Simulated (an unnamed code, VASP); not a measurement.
## One calculation of ZnCdC4N4, two programs

The input INCAR:

```
SYSTEM = ZnCdC4N4
PREC = Accurate
ENCUT = 600
EDIFF = 1E-6
ISMEAR = 0
SIGMA = 0.1
LREAL = .False.
LASPH = .True.
NELM = 60
ALGO = Normal
ISIF = 3
LWAVE = .False.
LCHARG = .False.
GGA = PE
IBRION = 2
NSW = 90
EDIFFG = -0.04
```

Contents of KPOINTS:

```
regular mesh
0
Gamma
  4 4 4
  0 0 0
```

Contents of POSCAR:

```
ZnCdC4N4
1.0
    5.9865449400      0.0000000000      0.0000000000
    0.0000000000      5.9865449400      0.0000000000
    0.0000000000      0.0000000000      5.9865449400
Zn Cd C N
1 1 4 4
Direct
    0.0000000000      0.0000000000      0.0000000000
    0.5000000000      0.5000000000      0.5000000000
    0.1848780000      0.1848780000      0.1848780000
    0.1848780000      0.8151220000      0.8151220000
    0.8151220000      0.1848780000      0.8151220000
    0.8151220000      0.8151220000      0.1848780000
    0.2977143400      0.2977143400      0.2977143400
    0.2977143400      0.7022856600      0.7022856600
    0.7022856600      0.2977143400      0.7022856600
    0.7022856600      0.7022856600      0.2977143400
```

Input for the unnamed code:

```yaml
crystal:
  lattice:
    - [5.98654494, 0.0, 0.0]
    - [0.0, 5.98654494, 0.0]
    - [0.0, 0.0, 5.98654494]
  atoms:
    - { symbol: Zn, position: [0.0, 0.0, 0.0] }
    - { symbol: Cd, position: [0.5, 0.5, 0.5] }
    - { symbol: C, position: [0.184878, 0.184878, 0.184878] }
    - { symbol: C, position: [0.184878, 0.815122, 0.815122] }
    - { symbol: C, position: [0.815122, 0.184878, 0.815122] }
    - { symbol: C, position: [0.815122, 0.815122, 0.184878] }
    - { symbol: "N", position: [0.29771434, 0.29771434, 0.29771434] }
    - { symbol: "N", position: [0.29771434, 0.70228566, 0.70228566] }
    - { symbol: "N", position: [0.70228566, 0.29771434, 0.70228566] }
    - { symbol: "N", position: [0.70228566, 0.70228566, 0.29771434] }
basis:
  ecutwfc: 420
kpoints:
  mp_grid: { grid: [4, 4, 4] }
hamiltonian:
  xc: pbe
scf:
  occupations: { method: gaussian, width: 0.1 }
  lower_state_search: "off"
output:
  forces: true
  stress: true
  eigenvalues: true
relax:
  adjacent_minimum: "off"
  f_tol: 0.04
  max_steps: 70
  cell: { stress_tol: 0.4 }
```

Alike in both runs: task relaxation of cell and atoms; functional PBE; k mesh 4 × 4 × 4; occupations gaussian, width 0.1 eV; no spin polarisation.

```csv
,VASP,unnamed code
version,VASP 6.6.1,unnamed code
potentials or method,"VASP PAW PBE potentials, release 64 (Zn, Cd, C, N)","scalar-relativistic, plane waves, PAW"
plane-wave cutoff (eV),600,420
valence electrons in the cell,60,68
```

```csv
,VASP,unnamed code,unnamed code less VASP
"gap on the k mesh at the Fermi level, each at its own relaxed structure (eV)",6.05,6.06,+0.006
relaxed volume (Å³/atom),23.96,23.69,-0.273
relaxed length of the cell vector where the two differ most in proportion (Å),6.211,6.187,-0.0237
```

VASP's potentials hold 60 valence electrons a cell and the unnamed code's 68, so a difference there can come from the potentials and not from the codes.

Noted on VASP's run: the standard files for N, O and F lose accuracy on very short bonds.

Run times:

- unnamed code: 51 s of wall time on 1 thread of an Intel Xeon Platinum 8259CL (Skylake/Cascade Lake), started by `dft run input.yaml --threads 1 --pin off --max-ram 2560MiB --backend cpu --events-out ev --progress --plain --runs-dir out`.

Each time is that of a single run on a shared host, so it is rough. The unnamed code's time covers its whole relaxation, of 6 steps. The unnamed code was a development build.
